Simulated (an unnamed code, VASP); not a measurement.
**Two plane-wave programs on CdF2**

```
CELL_PARAMETERS angstrom
0.00000 2.52856 2.68533
2.52856 0.00000 2.68533
2.52856 2.52856 0.00000
ATOMIC_POSITIONS crystal
Cd 0.00000 0.00000 0.00000
F 0.25000 0.25000 0.25000
F 0.75000 0.75000 0.75000
```

Alike in both runs: task single point; functional PBEsol; k mesh 8 × 8 × 8; occupations gaussian, width 0.05 eV; no spin polarisation.

```csv
,VASP,unnamed code
version,VASP 6.6.1,unnamed code
potentials or method,"VASP PAW PBE potentials, release 64 (Cd, F)","scalar-relativistic, plane waves, PAW"
plane-wave cutoff (eV),520,520
valence electrons in the cell,26,34
```

The unnamed code gave:

```
gap on the k mesh at the Fermi level (eV)                     : 3.31
least direct gap on the mesh (eV)                             : 3.53
pressure (GPa)                                                : 18.7
traceless stress, the component that is largest in VASP (GPa) : -4.68
```

What did VASP give for the same quantities?

gap on the k mesh at the Fermi level (eV): 3.27; least direct gap on the mesh (eV): 3.49; pressure (GPa): 20.4; traceless stress, the component that is largest in VASP (GPa): -4.55.

VASP's potentials were made for PBE, not for PBEsol. With one functional, cell and mesh, what is left measures potentials, basis and numerics. VASP's potentials hold 26 valence electrons a cell and the unnamed code's 34, so a difference there can come from the potentials and not from the codes.

Run times:

- unnamed code: 3.9 s of wall time on 1 thread of an Arm Neoverse V1, started by `dft run input.yaml --threads 1 --pin off --max-ram 2048MiB --backend cpu --events-out ev --progress --plain --runs-dir out`.

Each time is that of a single run on a host shared with other jobs, which can slow it. A time includes anything else that the run computed. The unnamed code was a development build.
